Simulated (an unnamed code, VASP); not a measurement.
One calculation of ZrH3, two programs

```xyz
4
Lattice="3.1260 0.0000 0.0000 0.0000 3.1260 0.0000 0.0000 0.0000 3.1260" Properties=species:S:1:pos:R:3 pbc="T T T"
Zr    0.0001    0.0004   -0.0002
H    -0.0030    1.5184    1.5611
H     1.5566   -0.0198    1.5748
H     1.5673    1.5890    0.0122
```

Alike in both runs: task single point; functional PBEsol; k mesh 4 × 4 × 4; no spin polarisation.

```csv
,VASP,unnamed code
version,VASP 6.6.1,unnamed code
potentials or method,"VASP PAW PBE potentials, release 64 (Zr_sv, H), cutoff 500 eV","plane waves, PAW"
occupations,"fermi-dirac, width 0.1 eV",fermi-dirac
valence electrons in the cell,15,15
```

|  | VASP | unnamed code | unnamed code less VASP |
| --- | --- | --- | --- |
| rms of the force components (eV/Å) | 0.031 | 0.031 | -0.0003 |

VASP's potentials were made for PBE, not for PBEsol. Atom by atom the forces differ by 0.000 eV/Å (rms over components). The unnamed code's warnings: force scf threshold loose.

The k mesh is coarse, so the values compare programs but aren't converged.
